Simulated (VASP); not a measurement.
# Mo6Se13 (a cell with a defect) in VASP: a series of runs

The runs below take Mo6Se13 (a cell with a defect) through single point, relaxation of the atoms, with PBE.

Everything below comes from runs of VASP 6.6.1. Logs are shortened: lines on timing, memory, paths and dates and some standing lists are left out, and cuts for length are marked.

## Step 1: The cell of the first run

The cell holds a defect, 38 atoms: a = 10.197 Å, b = 10.197 Å, c = 10.197 Å, α = 71.91°, β = 71.91°, γ = 71.91°.

## Step 2: Single point, PBE, collinear spin (atoms taken out, then relaxed in part)

INCAR

```
SYSTEM = Mo6Se13
PREC = Accurate
ENCUT = 520
EDIFF = 1E-6
ISMEAR = 0
SIGMA = 0.01
LREAL = Auto
LASPH = .True.
NELM = 150
ALGO = Normal
ISIF = 2
LWAVE = .False.
LCHARG = .True.
ISPIN = 2
MAGMOM = 0 0 0 0 0 0 0 0 0 0 0 0 0 0 0 0 0.167 0 0.167 0.167 0 0 0 0 0 0 0 0 0 0.167 0 0.167 0.167 0 0 0 0 0
LORBIT = 11
LMAXMIX = 4
GGA = PE
LELF = .True.
LVHAR = .True.
NBANDS = 191
NELECT = 327.0
LUSENCCL = .False.
```

KPOINTS

```
Automatic mesh
0
Gamma
  2 2 2
  0.5 0.5 0.5
```

POSCAR

```
Mo6Se13
1.0
   -4.9814417626      4.7933945709     -7.4957540085
    6.6419223501      1.9173578284     -7.4957540085
   -1.6604805875     -6.7107523993     -7.4957540085
Mo Se
12 26
Direct
    0.8729623908      0.9522755238      0.1745876281
    0.4138139854      0.5592030127      0.0268085447
    0.1750972483      0.8784091991      0.9459138610
    0.7174373648      0.4862941820      0.7962247148
    0.0207414743      0.4114239293      0.5676601392
    0.6423785609      0.2558989032      0.1016787974
    0.9478326435      0.1808400994      0.8712835186
    0.4837850725      0.7946823066      0.7209392413
    0.2562207682      0.1055546259      0.6376312264
    0.7920677071      0.7135587867      0.4937938145
    0.3399476607      0.3305292456      0.3289434021
    0.5670930874      0.0222466110      0.4100669220
    0.3616244549      0.9000859933      0.5154706087
    0.1307828236      0.2137939472      0.4347455961
    0.6753324087      0.8193609807      0.2846289775
    0.4422232197      0.1266782644      0.2071369443
    0.9769492318      0.7494239651      0.0518349636
    0.2808994422      0.6692443621      0.8291785626
    0.8979888097      0.5154107702      0.3648085805
    0.2109624267      0.4364503482      0.1307953856
    0.7462201202      0.0545828857      0.9750840066
    0.5161213473      0.3596993912      0.9000662740
    0.0532907905      0.9806847581      0.7420628798
    0.5882167260      0.5917523289      0.5960693735
    0.8212378528      0.2846816586      0.6699675011
    0.5097250985      0.0481866369      0.6635712523
    0.2777415190      0.3604741144      0.5815719924
    0.8220125760      0.9661873770      0.4315876729
    0.5911184973      0.2756832583      0.3562927260
    0.1248080972      0.8970394916      0.1993158519
    0.4277258386      0.8162030575      0.9758587298
    0.0454696981      0.6632696356      0.5124241070
    0.3585779532      0.5839312365      0.2786542510
    0.8956406793      0.2039892039      0.1244801710
    0.6655276654      0.5090955556      0.0494868332
    0.2024465722      0.1295800358      0.8910678737
    0.7372217199      0.7409081106      0.7449646512
    0.9706340172      0.4341022178      0.8193738193
```

Potentials or basis: VASP PAW PBE potentials, release 64 (Mo_sv, Se).

Started as:

```sh
$ cat potpaw_PBE.64/Mo_sv/POTCAR potpaw_PBE.64/Se/POTCAR > POTCAR
$ mpirun -np 1 vasp_std > vasp.out
```

OUTCAR:

```text
SYSTEM = Mo6Se13
   PREC = Accurate
   ENCUT = 520
   EDIFF = 1E-6
   ISMEAR = 0
   LREAL = Auto
   LASPH = .True.
   NELM = 150
   ISIF = 2
   ISPIN = 2
   LORBIT = 11
   GGA = PE
   NELECT = 327.0

 ion  position               nearest neighbor table
   1  0.873  0.952  0.175-  21 2.52  34 2.53  17 2.53  30 2.53  28 2.55  15 2.55   3 3.27   7 3.28
                             6 3.29  12 3.32  10 3.44
   2  0.414  0.559  0.027-  22 2.52  35 2.53  20 2.53  33 2.53  31 2.55  18 2.55  11 3.27   6 3.28
                             4 3.29   8 3.32   3 3.44
   3  0.175  0.878  0.946-  17 2.53  30 2.53  23 2.53  36 2.53  18 2.55  31 2.55   7 3.26   1 3.27
                             8 3.31   9 3.31   2 3.44
   4  0.717  0.486  0.796-  22 2.54  25 2.54  35 2.54  38 2.54  37 2.54  24 2.55  10 3.26   5 3.28
                             2 3.29   7 3.30   6 3.30   8 3.34
   5  0.021  0.411  0.568-  25 2.52  38 2.53  19 2.53  32 2.53  27 2.55  14 2.55  10 3.27   4 3.28
                             7 3.29   9 3.32  11 3.44
   6  0.642  0.256  0.102-  21 2.54  22 2.54  34 2.54  35 2.54  29 2.54  16 2.55  11 3.26   2 3.28
                             1 3.29   7 3.30   4 3.30  12 3.34
   7  0.948  0.181  0.871-  25 2.54  21 2.54  38 2.54  34 2.54  36 2.54  23 2.55   3 3.26   1 3.28
                             5 3.29   4 3.30   6 3.30   9 3.34
   8  0.484  0.795  0.721-  24 2.54  37 2.54  18 2.55  26 2.55  31 2.55  13 2.55   3 3.31  10 3.31
                             2 3.32   4 3.34   9 3.34  12 3.34
   9  0.256  0.106  0.638-  23 2.54  36 2.54  14 2.55  26 2.55  27 2.55  13 2.55  11 3.31   3 3.31
[... 19 lines left out ...]
  25  0.821  0.285  0.670-   5 2.52   7 2.54   4 2.54
  26  0.510  0.048  0.664-   9 2.55  12 2.55   8 2.55
  27  0.278  0.360  0.582-  11 2.55   9 2.55   5 2.55
  28  0.822  0.966  0.432-  10 2.55  12 2.55   1 2.55
  29  0.591  0.276  0.356-  11 2.53  12 2.54   6 2.54
  30  0.125  0.897  0.199-   1 2.53   3 2.53
  31  0.428  0.816  0.976-   3 2.55   8 2.55   2 2.55
  32  0.045  0.663  0.512-   5 2.53  10 2.53
  33  0.359  0.584  0.279-   2 2.53  11 2.53
  34  0.896  0.204  0.124-   1 2.53   6 2.54   7 2.54
  35  0.666  0.509  0.049-   2 2.53   4 2.54   6 2.54
  36  0.202  0.130  0.891-   3 2.53   9 2.54   7 2.54
  37  0.737  0.741  0.745-  10 2.53   8 2.54   4 2.54
  38  0.971  0.434  0.819-   5 2.53   7 2.54   4 2.54

  LATTYP: Found a trigonal (rhomboedric) cell.
 ALAT       =    10.1969466853
 COS(alpha) =     0.3105533652

  Lattice vectors:

 A1 = (  -4.9814417626,   4.7933945709,  -7.4957540085)
 A2 = (   6.6419223501,   1.9173578284,  -7.4957540085)
 A3 = (  -1.6604805875,  -6.7107523993,  -7.4957540085)

Analysis of symmetry for initial positions (statically):
=====================================================================
 Subroutine PRICEL returns:
 Original cell was already a primitive cell.

 Routine SETGRP: Setting up the symmetry group for a
 trigonal (rhombohedral) supercell.

 Subroutine GETGRP returns: Found  3 space group operations
 (whereof  1 operations were pure point group operations)
 out of a pool of 12 trial point group operations.

The static configuration has the point symmetry C_1 .
 The point group associated with its full space group is C_3 .

Analysis of symmetry for dynamics (positions and initial velocities):
=====================================================================
 Subroutine PRICEL returns:
 Original cell was already a primitive cell.

 Routine SETGRP: Setting up the symmetry group for a
 trigonal (rhombohedral) supercell.

 Subroutine GETGRP returns: Found  3 space group operations
 (whereof  1 operations were pure point group operations)
 out of a pool of 12 trial point group operations.

The dynamic configuration has the point symmetry C_1 .
 The point group associated with its full space group is C_3 .

Analysis of structural, dynamic, and magnetic symmetry:
=====================================================================
 Subroutine PRICEL returns:
 Original cell was already a primitive cell.

 Routine SETGRP: Setting up the symmetry group for a
 trigonal (rhombohedral) supercell.

 Subroutine GETGRP returns: Found  3 space group operations
 (whereof  1 operations were pure point group operations)
 out of a pool of 12 trial point group operations.

The overall configuration has the point symmetry C_1 .
 The point group associated with its full space group is C_3 .

 Subroutine INISYM returns: Found  3 space group operations
 (whereof  1 operations are pure point group operations),
 and found     1 'primitive' translations
[... 127 lines left out ...]
   number of dos      NEDOS =    301   number of ions     NIONS =     38
   total plane-waves  NPLWV = 512000
   dimension x,y,z NGX =    80 NGY =   80 NGZ =   80
   dimension x,y,z NGXF=   160 NGYF=  160 NGZF=  160
   ions per type =              12  26
   NGX,Y,Z   is equivalent  to a cutoff of  13.04, 13.04, 13.04 a.u.
   NGXF,Y,Z  is equivalent  to a cutoff of  26.09, 26.09, 26.09 a.u.
 SYSTEM =  Mo6Se13
   PREC   = accura    normal or accurate (medium, high low for compatibility)
   ISTART =      0    job   : 0-new  1-cont  2-samecut
   ICHARG =      2    charge: 1-file 2-atom 10-const
   ISPIN  =      2    spin polarized calculation?
   LNONCOLLINEAR =      F non collinear calculations
   LSORBIT =      F    spin-orbit coupling
   LASPH  =      T    aspherical Exc in radial PAW
   ENCUT  =  520.0 eV  38.22 Ry    6.18 a.u.  18.96 18.96 18.96*2*pi/ulx,y,z
   NELM   =    150;   NELMIN=  2; NELMDL= -5     # of ELM steps
   EDIFF  = 0.1E-05   stopping-criterion for ELM
   LREAL  =      T    real-space projection
   EDIFFG = 0.1E-04   stopping-criterion for IOM
   NSW    =      0    number of steps for IOM
   IBRION =     -1    ionic relax: 0-MD 1-quasi-New 2-CG
   NFREE  =      0    steps in history (QN), initial steepest desc. (CG)
   ISIF   =      2    stress and relaxation
   ISYM   =      2    0-nonsym 1-usesym 2-fastsym
   POTIM  = 0.5000    time-step for ionic-motion
   TEBEG  =    0.0;   TEEND  =   0.0 temperature during run
   PSTRESS=    0.0 pullay stress
   NELECT =     327.0000    total number of electrons
   NUPDOWN=      -1.0000    fix difference up-down
   EMIN   =  10.00;   EMAX   =-10.00  energy-range for DOS
   EFERMI =   0.00;   METHOD = LEGACY
   ISMEAR =     0;   SIGMA  =   0.01  broadening in eV -4-tet -1-fermi 0-gaus
   EFERMI_NEDOS =   21; number of points for ismear=-14 and -15
   IALGO  =     38    algorithm
   IMIX   =      4    mixing-type and parameters
     AMIX     =   0.40;   BMIX     =  1.00
     AMIX_MAG =   1.60;   BMIX_MAG =  1.00
  volume/ion in A,a.u.               =      24.49       165.28
  Fermi-wavevector in a.u.,A,eV,Ry     =   1.155186  2.182984 18.156347  1.334454
  Thomas-Fermi vector in A             =   2.291816
   LORBIT       =     11    0 simple, 1 ext, 2 COOP (PROOUT), +10 PAW based schemes
   GGA     = PE    functional components
   LHFCALC =     F    Hartree Fock is set to
   AEXX    =    0.0000 exact exchange contribution
   IVDW    =     0    specifies the selected vdW correction
   LEPSILON=     F    determine dielectric tensor
   LRPA    =     F    only Hartree local field effects (RPA)
 spin polarized calculation
 Gauss-broadening in eV      SIGMA  =   0.01
  energy-cutoff  :      520.00
  volume of cell :      930.72
 maximum number of plane-waves:     25057
 NGX is ok and might be reduce to    80
   NGX = 37   NGY = 37   NGZ = 37

 number of electron     327.0000003 magnetization       1.0075783

 Free energy of the ion-electron system (eV)
  ---------------------------------------------------
  ext. energy  EPLUGINS =         0.00000000
  ---------------------------------------------------
  free energy    TOTEN  =      -229.45357305 eV

  energy without entropy =     -229.45266628  energy(sigma->0) =     -229.45311966

 E-fermi :   4.6961     XC(G=0):  -9.4934

 val. band max:        4.6890571748   @ k =   0.2500   0.2500   0.2500
 cond. band min:       4.7035734526   @ k =   0.2500   0.2500   0.2500
 fundamental gap:      0.0145162779
 Fermi energy:         4.6960779627

 spin component 1

 k-point     1 :       0.2500    0.2500    0.2500
  band No.  band energies     occupation
      1     -56.8257      1.00000
      2     -56.8161      1.00000
      3     -56.8161      1.00000
      4     -56.8145      1.00000
      5     -56.8067      1.00000
      6     -56.8067      1.00000
[... 345 lines left out ...]
    174       5.9488      0.00000
    175       5.9951      0.00000
 Fermi energy:         4.6960779627

 spin component 2

 k-point     1 :       0.2500    0.2500    0.2500
  band No.  band energies     occupation
      1     -56.8215      1.00000
      2     -56.8125      1.00000
      3     -56.8125      1.00000
      4     -56.8111      1.00000
      5     -56.8034      1.00000
      6     -56.8034      1.00000
[... 345 lines left out ...]
    174       5.9655      0.00000
    175       6.0222      0.00000
 [bands above 175 left out]

------------------------ aborting loop because EDIFF is reached ----------------------------------------

  FORCE on cell =-STRESS in cart. coord.  units (eV):
  Direction    XX          YY          ZZ          XY          YZ          ZX
  --------------------------------------------------------------------------------------
  -------------------------------------------------------------------------------------
  Total       35.1899944     35.1899944     25.5217968      0.0000001     -0.0000000      0.0000000
  in kB       60.5777130     60.5777130     43.9344225      0.0000002     -0.0000000      0.0000000
  external PRESSURE =      55.0299495 kB  Pullay stress =       0.0000000 kB

 VOLUME and BASIS-vectors are now :
 -----------------------------------------------------------------------------
  energy-cutoff  :      520.00
  volume of cell :      930.72
      direct lattice vectors                 reciprocal lattice vectors
    -4.981441763  4.793394571 -7.495754008    -0.069488687  0.066865520 -0.044469620
     6.641922350  1.917357828 -7.495754008     0.092651582  0.026746208 -0.044469620
    -1.660480587 -6.710752399 -7.495754008    -0.023162896 -0.093611728 -0.044469620

 POSITION                                       TOTAL-FORCE (eV/Angst)
 -----------------------------------------------------------------------------------
      1.68643      4.83869    -14.99020        -0.131875      0.073368     -0.013258
      1.60828      2.87586     -7.49445         0.002399     -0.150891     -0.013258
      3.39142     -3.82426    -14.98716         0.010562     -0.149390      0.005517
     -1.66606     -0.97191    -14.99118        -0.016097     -0.025043      0.003503
      1.68673     -2.92116     -7.49445         0.129476      0.077523     -0.013258
     -1.66915      2.88748     -7.49543        -0.013639      0.026462      0.003503
[... 30 lines left out ...]
      0.01163     -0.04489    -16.66377         0.020325     -0.022336     -0.015864
     -3.31244     -0.01365    -16.67138        -0.018531     -0.015562      0.001657
 -----------------------------------------------------------------------------------
    total drift:                               -0.000003      0.000056     -0.006319

  FREE ENERGIE OF THE ION-ELECTRON SYSTEM (eV)
  ---------------------------------------------------
  free  energy   TOTEN  =      -229.4535730529 eV

  energy  without entropy=     -229.4526662751  energy(sigma->0) =     -229.45311966

 total charge

# of ion       s       p       d       tot
------------------------------------------
    1        2.277   6.182   3.944  12.402
    2        2.277   6.182   3.944  12.402
    3        2.276   6.181   3.943  12.401
    4        2.270   6.182   3.969  12.421
    5        2.277   6.182   3.944  12.402
    6        2.270   6.182   3.969  12.421
[... 30 lines left out ...]
   37        1.479   2.348   0.062   3.889
   38        1.480   2.347   0.064   3.890
--------------------------------------------------
tot         65.704 135.134  48.949 249.787

 magnetization (x)

# of ion       s       p       d       tot
------------------------------------------
    1        0.002   0.002   0.103   0.106
    2        0.002   0.002   0.103   0.106
    3        0.002   0.002   0.092   0.096
    4        0.001   0.001   0.004   0.005
    5        0.002   0.002   0.103   0.106
    6        0.001   0.001   0.004   0.005
[... 30 lines left out ...]
   37       -0.000   0.001   0.000   0.001
   38       -0.000   0.001   0.000   0.001
--------------------------------------------------
tot          0.017   0.158   0.620   0.795
```

Wall time 6.5 min (1 × NVIDIA H100 80GB with 1 thread of AMD EPYC 7R13 (Zen 3), shared host); peak memory 2.1 GiB.

What came out:

- Free energy: -229.4536 eV
- Largest force: 0.281 eV/Å
- Net moment: 1.01 μB per cell
- Site moments: Mo +0.11, +0.10, +0.01 (each value once); Se +0.00, +0.02 (each value once) μB
- Valence electrons inside the program's atomic spheres: Mo 12.40, 12.42, 12.41 (each value once); Se 3.89, 3.88, 3.85 (each value once)

Forces in eV/Å, atoms in the order of the input:
```
Mo  -0.132  0.073 -0.013
Mo   0.002 -0.151 -0.013
Mo   0.011 -0.149  0.006
Mo  -0.016 -0.025  0.004
Mo   0.129  0.078 -0.013
Mo  -0.014  0.026  0.004
Mo   0.030 -0.001  0.004
Mo   0.008 -0.031 -0.002
Mo   0.023  0.022 -0.002
Mo  -0.135  0.066  0.006
Mo   0.124  0.084  0.006
Mo  -0.031  0.009 -0.002
Se   0.000  0.000  0.019
Se   0.009 -0.002  0.052
Se  -0.003  0.009  0.052
Se  -0.022 -0.003  0.013
Se   0.177  0.118 -0.183
Se  -0.006 -0.007  0.052
Se   0.014 -0.213 -0.183
Se  -0.191  0.095 -0.183
Se   0.023 -0.009  0.005
Se  -0.004  0.024  0.005
Se   0.009  0.021  0.013
Se   0.014 -0.018  0.013
Se  -0.019 -0.015  0.005
Se   0.000  0.000 -0.019
Se   0.007 -0.005 -0.052
Se   0.001  0.009 -0.052
Se  -0.030 -0.006 -0.016
Se   0.175  0.102  0.185
Se  -0.008 -0.004 -0.052
Se   0.001 -0.202  0.185
Se  -0.175  0.101  0.185
Se   0.023 -0.008  0.002
Se  -0.004  0.024  0.002
Se   0.009  0.029 -0.016
Se   0.020 -0.022 -0.016
Se  -0.019 -0.016  0.002
```

Caveat: the cell carries a net charge on a neutralising background, which shifts energy and pressure; the cell differs from its parent crystal (atoms taken out, then relaxed in part); the cell is charged against a uniform background, so pressure and absolute levels hang on convention.

(Continued in part 2 of 2.)
